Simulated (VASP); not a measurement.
## C: single point with PBE

Crystal: C.

```xyz
12
Lattice="2.4701 -0.0924 -0.0924 -1.3151 2.1854 -0.0338 -0.4555 -0.4555 12.1805" Properties=species:S:1:pos:R:3 pbc="T T T"
C    -0.0851   -0.0851    2.2760
C    -0.3129   -0.3129    8.3663
C    -0.1426   -0.1426    3.8142
C    -0.3704   -0.3704    9.9045
C    -0.2906    1.1889    6.2899
C     1.1989    0.6574    0.1801
C    -0.4994    0.9801   11.8742
C     0.9901    0.4486    5.7645
C    -0.3472    1.1323    7.8043
C     1.1423    0.6008    1.6945
C    -0.4428    1.0367   10.3599
C     1.0467    0.5052    4.2501
```

* Program: VASP 6.6.1
* Task: single point
* Functional: PBE
* Potentials or basis: VASP PAW PBE potentials, release 64 (C)
* Cutoff: 520 eV
* k mesh: 12 × 12 × 2
* Occupations: gaussian, width 0.05 eV
* Spin: no spin polarisation

| Property | Result |
| --- | --- |
| Pressure | 36.2 GPa |
| Largest force | 1.631 eV/Å |
| Band gap on the k mesh | 2.43 eV (least direct gap 3.60 eV) |

Forces in eV/Å, atoms in the order of the input:
```
C   -0.128  0.423  0.074
C    1.378  0.737  0.466
C   -1.378 -0.737 -0.466
C    0.128 -0.423 -0.074
C    1.088  0.643  0.352
C   -0.026  0.332  0.056
C    0.026 -0.332 -0.056
C   -1.088 -0.643 -0.352
C   -1.040 -0.625 -0.314
C    0.002 -0.322 -0.030
C   -0.002  0.322  0.030
C    1.040  0.625  0.314
```

Stress tensor (GPa, compression positive):
```
36.61 46.28 40.43
46.28 37.09 40.11
40.43 40.11 35.05
```

Levels at points of the mesh, in eV from the valence-band top:
| k point | band 20 | band 21 | band 22 | band 23 | band 24 | band 25 | band 26 | band 27 | band 28 | band 29 |
| --- | --- | --- | --- | --- | --- | --- | --- | --- | --- | --- |
| (0.00, 0.00, 0.00) | -1.77 | -1.38 | -1.22 | -0.78 | 0.00 | 3.60 | 4.44 | 4.78 | 5.02 | 5.66 |
| (0.50, 0.00, 0.00) | -5.72 | -5.70 | -5.27 | -4.40 | -3.70 | 2.56 | 3.28 | 3.44 | 3.74 | 5.32 |
| (0.00, 0.50, 0.00) | -5.59 | -4.99 | -4.98 | -3.93 | -3.55 | 3.92 | 4.06 | 4.78 | 4.79 | 5.97 |
| (0.50, 0.50, 0.00) | -5.55 | -4.39 | -4.34 | -4.24 | -3.07 | 4.50 | 5.60 | 6.13 | 6.19 | 6.32 |
| (0.00, 0.00, 0.50) | -2.08 | -1.39 | -1.21 | -0.75 | -0.47 | 3.80 | 4.15 | 5.08 | 5.24 | 5.55 |
| (0.50, 0.00, 0.50) | -6.34 | -5.60 | -4.98 | -4.62 | -3.55 | 2.65 | 2.93 | 3.53 | 4.18 | 4.37 |
| (0.00, 0.50, 0.50) | -5.85 | -5.49 | -4.32 | -3.82 | -3.68 | 3.76 | 4.15 | 4.39 | 5.47 | 5.52 |
| (0.50, 0.50, 0.50) | -5.15 | -5.03 | -4.29 | -3.56 | -3.35 | 4.44 | 5.58 | 5.73 | 5.84 | 6.75 |

Wall time 9.3 min on 1 thread of AMD EPYC 7R13, with other jobs on the host, peak memory 0.33 GiB.

Caveat: the cell stands under pressure; forces of over 1 eV/Å act on the atoms, so gaps and moduli don't describe the material at rest. A k mesh can miss the band edges.
